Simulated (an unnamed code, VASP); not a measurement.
**Two plane-wave programs on CuSi16**

The input INCAR:

```
SYSTEM = CuSi16
ALGO = Normal ; EDIFF = 1E-6
EDIFFG = -0.08 ; ENCUT = 520
GGA = PE ; IBRION = 2
ISIF = 2 ; ISMEAR = -1
ISPIN = 2 ; IVDW = 12
KPAR = 2 ; LASPH = .True.
LCHARG = .False. ; LMAXMIX = 4
LORBIT = 11 ; LREAL = Auto
LWAVE = .False. ; MAGMOM = 0 0 0 0 0 0 0 0 0 0 0 0 0 0 0 0 1
NELM = 150 ; NSW = 45
PREC = Accurate ; SIGMA = 0.02
```

KPOINTS

```
k-points
0
Gamma
  2 2 2
  0 0 0
```

Contents of POSCAR:

```
CuSi16
1.0
    0.0000000000      5.4300000000      5.4300000000
    5.4300000000      0.0000000000      5.4300000000
    5.4300000000      5.4300000000      0.0000000000
Si Cu
16 1
Direct
    0.0000000000      0.0000000000      0.0000000000
    0.1250000000      0.1250000000      0.1250000000
    0.0000000000      0.0000000000      0.5000000000
    0.1250000000      0.1250000000      0.6250000000
    0.0000000000      0.5000000000      0.0000000000
    0.1250000000      0.6250000000      0.1250000000
    0.0000000000      0.5000000000      0.5000000000
    0.1250000000      0.6250000000      0.6250000000
    0.5000000000      0.0000000000      0.0000000000
    0.6250000000      0.1250000000      0.1250000000
    0.5000000000      0.0000000000      0.5000000000
    0.6250000000      0.1250000000      0.6250000000
    0.5000000000      0.5000000000      0.0000000000
    0.6250000000      0.6250000000      0.1250000000
    0.5000000000      0.5000000000      0.5000000000
    0.6250000000      0.6250000000      0.6250000000
    0.8687287000      0.8693185000      0.8805669000
```

Input for the unnamed code:

```yaml
accuracy: low
crystal:
  lattice:
    - [0.0, 5.43, 5.43]
    - [5.43, 0.0, 5.43]
    - [5.43, 5.43, 0.0]
  atoms:
    - { symbol: Si, position: [0.0, 0.0, 0.0] }
    - { symbol: Si, position: [0.125, 0.125, 0.125] }
    - { symbol: Si, position: [0.0, 0.0, 0.5] }
    - { symbol: Si, position: [0.125, 0.125, 0.625] }
    - { symbol: Si, position: [0.0, 0.5, 0.0] }
    - { symbol: Si, position: [0.125, 0.625, 0.125] }
    - { symbol: Si, position: [0.0, 0.5, 0.5] }
    - { symbol: Si, position: [0.125, 0.625, 0.625] }
    - { symbol: Si, position: [0.5, 0.0, 0.0] }
    - { symbol: Si, position: [0.625, 0.125, 0.125] }
    - { symbol: Si, position: [0.5, 0.0, 0.5] }
    - { symbol: Si, position: [0.625, 0.125, 0.625] }
    - { symbol: Si, position: [0.5, 0.5, 0.0] }
    - { symbol: Si, position: [0.625, 0.625, 0.125] }
    - { symbol: Si, position: [0.5, 0.5, 0.5] }
    - { symbol: Si, position: [0.625, 0.625, 0.625] }
    - { symbol: Cu, position: [0.8687287, 0.8693185, 0.8805669], spin: 1.0 }
magnetization:
  spin_polarized: true
basis:
  ecutwfc: 420.0
kpoints:
  mp_grid: { grid: [2, 2, 2] }
hamiltonian:
  xc: pbe
  dispersion: d3bj
  pseudopotentials: { kind: paw, paw: { folder: soft_1 } }
scf:
  occupations: { method: fermi_dirac, width: 0.02 }
  lower_state_search: "off"
relax:
  f_tol: 0.08
  max_steps: 25
  adjacent_minimum: "off"
```

Alike in both runs: task relaxation of the atoms; functional PBE; dispersion D3(BJ); k mesh 2 × 2 × 2; occupations fermi-dirac, width 0.02 eV; collinear spin.

```csv
,VASP,unnamed code
version,VASP 6.6.1,unnamed code
potentials or method,"VASP PAW PBE potentials, release 64 (Si, Cu)","scalar-relativistic, plane waves, PAW"
plane-wave cutoff (eV),520,420
valence electrons in the cell,75,83
```

```tsv
	VASP	unnamed code	unnamed code less VASP
net moment per atom (μB)	0.00	0.00	-0.004
```

VASP's potentials hold 75 valence electrons a cell and the unnamed code's 83, so a difference there can come from the potentials and not from the codes. The unnamed code's warnings: seeded moment not kept.

The k mesh is coarse, so the values compare programs but aren't converged.

Run times:

|  | unnamed code | VASP |
| --- | --- | --- |
| wall time | 75 s | not given |
| run on | 2 threads | 4 cores (one MPI rank each) |
| processor | Arm Neoverse N1 | AMD EPYC 9R45 (Zen 5) |
| launch command | `dft run input.yaml --threads 2 --pin off --max-ram 5120MiB --backend cpu --events-out ev --progress --plain --runs-dir out` | `mpirun -np 4 vasp_std > vasp.out` |

Each run was timed once on a shared host, so it is rough. The unnamed code's time covers its whole relaxation, of 3 steps. The unnamed code was a development build. These times show the scale of the cost.
